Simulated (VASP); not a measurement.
# Mn (P-3m1) in VASP: single point with PBEsol

Aim: the single point of Mn with PBEsol.

Everything below comes from runs of VASP 6.6.1. Logs are shortened: lines on timing, memory, paths and dates and some standing lists are left out, and cuts for length are marked.

### 1 The cell of the first run

The structure is trigonal, space group P-3m1 (No. 164). The conventional cell has a = 2.450 Å, b = 2.450 Å, c = 9.940 Å, α = 90.00°, β = 90.00°, γ = 120.00°. Mn (site symmetry 3m) has 12 Mn at 2.44 to 2.45 Å within 3.2 Å. Mn (site symmetry -3m) has 12 Mn at 2.44 to 2.45 Å within 3.2 Å. Mn (site symmetry 3m) has 12 Mn at 2.43 to 2.45 Å within 3.2 Å.

### 2 Single point, PBEsol

The input, INCAR:

```
PREC = Accurate ; ENCUT = 520
EDIFF = 1E-6 ; ISMEAR = 0
SIGMA = 0.1 ; LREAL = False
LASPH = True ; NELM = 60
ALGO = Fast ; ISIF = 2
LWAVE = False ; LCHARG = False
GGA = PS ; NBANDS = 40
```

The input, KPOINTS:

```
Automatic mesh
0
Gamma
  21 21 4
```

The input, POSCAR:

```
Mn
1.0
    2.4502324996      0.0000000000      0.0000000000
   -1.2251162498      2.1219635898      0.0000000000
    0.0000000000      0.0000000000      9.9403042811
Mn
5
Direct
    0.0000000000      0.0000000000     -0.0005343169
    0.3333333333      0.6666666667      0.2000000000
    0.6666666667      0.3333333333      0.4005343169
    0.0000000000      0.0000000000      0.6007294135
    0.6666666667      0.3333333333      0.7992705865
```

Potentials or basis: VASP PAW PBE potentials, release 64 (Mn_pv).

Started as:

```
> cat potpaw_PBE.64/Mn_pv/POTCAR > POTCAR
> mpirun -np 1 vasp_std > vasp.out
```

OUTCAR:

```text
PREC = Accurate
   ENCUT = 520
   EDIFF = 1E-6
   ISMEAR = 0
   LREAL = False
   LASPH = True
   NELM = 60
   ISIF = 2
   GGA = PS

 ion  position               nearest neighbor table
   1  0.000  0.000  0.999-   5 2.44   5 2.44   5 2.44   2 2.44   2 2.44   2 2.44
   2  0.333  0.667  0.200-   3 2.44   3 2.44   1 2.44   1 2.44   1 2.44   3 2.44
   3  0.667  0.333  0.401-   4 2.44   4 2.44   4 2.44   2 2.44   2 2.44   2 2.44
   4  0.000  0.000  0.601-   5 2.43   5 2.43   5 2.43   3 2.44   3 2.44   3 2.44
   5  0.667  0.333  0.799-   4 2.43   4 2.43   4 2.43   1 2.44   1 2.44   1 2.44

  LATTYP: Found a hexagonal cell.
 ALAT       =     2.4502324996
 C/A-ratio  =     4.0568820643

  Lattice vectors:

 A1 = (   2.4502324996,   0.0000000000,   0.0000000000)
 A2 = (  -1.2251162498,   2.1219635898,   0.0000000000)
 A3 = (   0.0000000000,   0.0000000000,   9.9403042811)

Analysis of symmetry for initial positions (statically):
=====================================================================
 Subroutine PRICEL returns:
 Original cell was already a primitive cell.

 Routine SETGRP: Setting up the symmetry group for a
 hexagonal supercell.

 Subroutine GETGRP returns: Found 12 space group operations
 (whereof  6 operations were pure point group operations)
 out of a pool of 24 trial point group operations.

The static configuration has the point symmetry C_3v.
 The point group associated with its full space group is D_3d.

Analysis of symmetry for dynamics (positions and initial velocities):
=====================================================================
 Subroutine PRICEL returns:
 Original cell was already a primitive cell.

 Routine SETGRP: Setting up the symmetry group for a
 hexagonal supercell.

 Subroutine GETGRP returns: Found 12 space group operations
 (whereof  6 operations were pure point group operations)
 out of a pool of 24 trial point group operations.

The dynamic configuration has the point symmetry C_3v.
 The point group associated with its full space group is D_3d.

 Subroutine INISYM returns: Found 12 space group operations
 (whereof  6 operations are pure point group operations),
 and found     1 'primitive' translations

----------------------------------------------------------------------------------------

                                     Primitive cell

  volume of cell :      51.6827

[... 89 lines left out ...]
   LNONCOLLINEAR =      F non collinear calculations
   LSORBIT =      F    spin-orbit coupling
   LASPH  =      T    aspherical Exc in radial PAW
   ENCUT  =  520.0 eV  38.22 Ry    6.18 a.u.   4.56  4.56 18.48*2*pi/ulx,y,z
   NELM   =     60;   NELMIN=  2; NELMDL= -5     # of ELM steps
   EDIFF  = 0.1E-05   stopping-criterion for ELM
   LREAL  =      F    real-space projection
   EDIFFG = 0.1E-04   stopping-criterion for IOM
   NSW    =      0    number of steps for IOM
   IBRION =     -1    ionic relax: 0-MD 1-quasi-New 2-CG
   NFREE  =      0    steps in history (QN), initial steepest desc. (CG)
   ISIF   =      2    stress and relaxation
   ISYM   =      2    0-nonsym 1-usesym 2-fastsym
   POTIM  = 0.5000    time-step for ionic-motion
   TEBEG  =    0.0;   TEEND  =   0.0 temperature during run
   PSTRESS=    0.0 pullay stress
   NELECT =      65.0000    total number of electrons
   NUPDOWN=      -1.0000    fix difference up-down
   EMIN   =  10.00;   EMAX   =-10.00  energy-range for DOS
   EFERMI =   0.00;   METHOD = LEGACY
   ISMEAR =     0;   SIGMA  =   0.10  broadening in eV -4-tet -1-fermi 0-gaus
   EFERMI_NEDOS =   21; number of points for ismear=-14 and -15
   IALGO  =     68    algorithm
   IMIX   =      4    mixing-type and parameters
     AMIX     =   0.40;   BMIX     =  1.00
     AMIX_MAG =   1.60;   BMIX_MAG =  1.00
  volume/ion in A,a.u.               =      10.34        69.75
  Fermi-wavevector in a.u.,A,eV,Ry     =   1.767113  3.339359 42.486753  3.122688
  Thomas-Fermi vector in A             =   2.834563
   LORBIT       =      0    0 simple, 1 ext, 2 COOP (PROOUT), +10 PAW based schemes
   GGA     = PS    functional components
   LHFCALC =     F    Hartree Fock is set to
   AEXX    =    0.0000 exact exchange contribution
   IVDW    =     0    specifies the selected vdW correction
   LEPSILON=     F    determine dielectric tensor
   LRPA    =     F    only Hartree local field effects (RPA)
 non-spin polarized calculation
 RMM-DIIS sequential band-by-band and
 Gauss-broadening in eV      SIGMA  =   0.10
  energy-cutoff  :      520.00
  volume of cell :       51.68
 maximum number of plane-waves:      1428
   NGX =  9   NGY =  9   NGZ = 37

 number of electron      65.0000111 magnetization

 Free energy of the ion-electron system (eV)
  ---------------------------------------------------
  ext. energy  EPLUGINS =         0.00000000
  ---------------------------------------------------
  free energy    TOTEN  =       -48.47018388 eV

  energy without entropy =      -48.43500302  energy(sigma->0) =      -48.45259345

 E-fermi :  10.8489     XC(G=0): -14.4277

 val. band max:       10.8475478335   @ k =   0.1429   0.0952   0.0000
 cond. band min:      10.8517476334   @ k =   0.3333   0.2381   0.5000
 fundamental gap:      0.0041997999
 Fermi energy:        10.8488648478

 k-point     1 :       0.0000    0.0000    0.0000
  band No.  band energies     occupation
      1     -37.3863      2.00000
      2     -37.3356      2.00000
      3     -36.8725      2.00000
      4     -36.8716      2.00000
      5     -36.7126      2.00000
      6     -36.7126      2.00000
[... 1021 lines left out ...]
     39      11.8025      0.00000
     40      12.1922      0.00000

 [... further k-points ...]
[... 5 lines left out ...]
  --------------------------------------------------------------------------------------
  -------------------------------------------------------------------------------------
  Total       -0.0165860     -0.0165860     -0.0540384      0.0000000      0.0000000      0.0000000
  in kB       -0.5141717     -0.5141717     -1.6752044      0.0000000      0.0000000      0.0000000
  external PRESSURE =      -0.9011826 kB  Pullay stress =       0.0000000 kB

 VOLUME and BASIS-vectors are now :
 -----------------------------------------------------------------------------
  energy-cutoff  :      520.00
  volume of cell :       51.68
      direct lattice vectors                 reciprocal lattice vectors
     2.450232500  0.000000000  0.000000000     0.408124535  0.235630810  0.000000000
    -1.225116250  2.121963590  0.000000000     0.000000000  0.471261621  0.000000000
     0.000000000  0.000000000  9.940304281     0.000000000  0.000000000  0.100600542

 POSITION                                       TOTAL-FORCE (eV/Angst)
 -----------------------------------------------------------------------------------
      0.00000      0.00000      9.93499         0.000000      0.000000      0.000005
     -0.00000      1.41464      1.98806         0.000000      0.000000      0.000000
      1.22512      0.70732      3.98143         0.000000      0.000000     -0.000005
      0.00000      0.00000      5.97143        -0.000000     -0.000000      0.004186
      1.22512      0.70732      7.94499         0.000000      0.000000     -0.004186
 -----------------------------------------------------------------------------------
    total drift:                               -0.000000      0.000000     -0.000000

  FREE ENERGIE OF THE ION-ELECTRON SYSTEM (eV)
  ---------------------------------------------------
  free  energy   TOTEN  =       -48.4701838849 eV

  energy  without entropy=      -48.4350030244  energy(sigma->0) =      -48.45259345
```

OSZICAR:

```text
N       E                     dE             d eps       ncg     rms          rms(c)
DAV:   1     0.816835591032E+03    0.81684E+03   -0.36218E+04 15240   0.229E+03
DAV:   2     0.374787979163E+01   -0.81309E+03   -0.78699E+03 14512   0.637E+02
DAV:   3    -0.558779893833E+02   -0.59626E+02   -0.56732E+02 17376   0.184E+02
[... 12 lines left out ...]
RMM:  16    -0.484701758035E+02   -0.19685E-04   -0.27435E-04 17705   0.440E-02    0.150E-02
RMM:  17    -0.484701807703E+02   -0.49668E-05   -0.89939E-05 16013   0.219E-02    0.489E-03
RMM:  18    -0.484701822292E+02   -0.14589E-05   -0.26772E-05 12352   0.132E-02    0.196E-03
RMM:  19    -0.484701834384E+02   -0.12092E-05   -0.10387E-05 11067   0.676E-03    0.177E-03
RMM:  20    -0.484701838849E+02   -0.44649E-06   -0.33546E-06 10153   0.443E-03
   1 F= -.48470184E+02 E0= -.48452593E+02  d E =-.351809E-01
```

stdout:

```text
POSCAR found type information on POSCAR Mn
 POSCAR found :  1 types and       5 ions
 scaLAPACK will be used
 -----------------------------------------------------------------------------
|                                                                             |
|                                                                             |
|     You enforced a specific xc type in the INCAR file but a different       |
|     I HOPE YOU KNOW WHAT YOU ARE DOING!                                     |
|                                                                             |
 -----------------------------------------------------------------------------

 LDA part: xc-table for (Slater+PW92), standard interpolation
 POSCAR, INCAR and KPOINTS ok, starting setup
 FFT: planning ... GRIDC
 FFT: planning ... GRID_SOFT
 FFT: planning ... GRID
 WAVECAR not read
 entering main loop
```

Wall time 7.4 min (1 thread of Intel Xeon 8259CL, shared host); peak memory 0.36 GiB.

What came out:

- Free energy: -48.4702 eV
- Pressure: -0.1 GPa
- Largest force: 0.004 eV/Å
- Band gap on the k mesh: zero (an odd number of electrons rules out a gap without spin polarisation)

Forces on the atoms (eV/Å):
```
Mn   0.000  0.000  0.000
Mn   0.000  0.000  0.000
Mn   0.000  0.000  0.000
Mn   0.000  0.000  0.004
Mn   0.000  0.000 -0.004
```

Stress tensor (GPa, compression positive):
```
-0.05  0.00  0.00
 0.00 -0.05  0.00
 0.00  0.00 -0.17
```

Caveat: the PAW data sets were made with another functional, which shifts forces and pressure a little; the run has no spin polarisation.
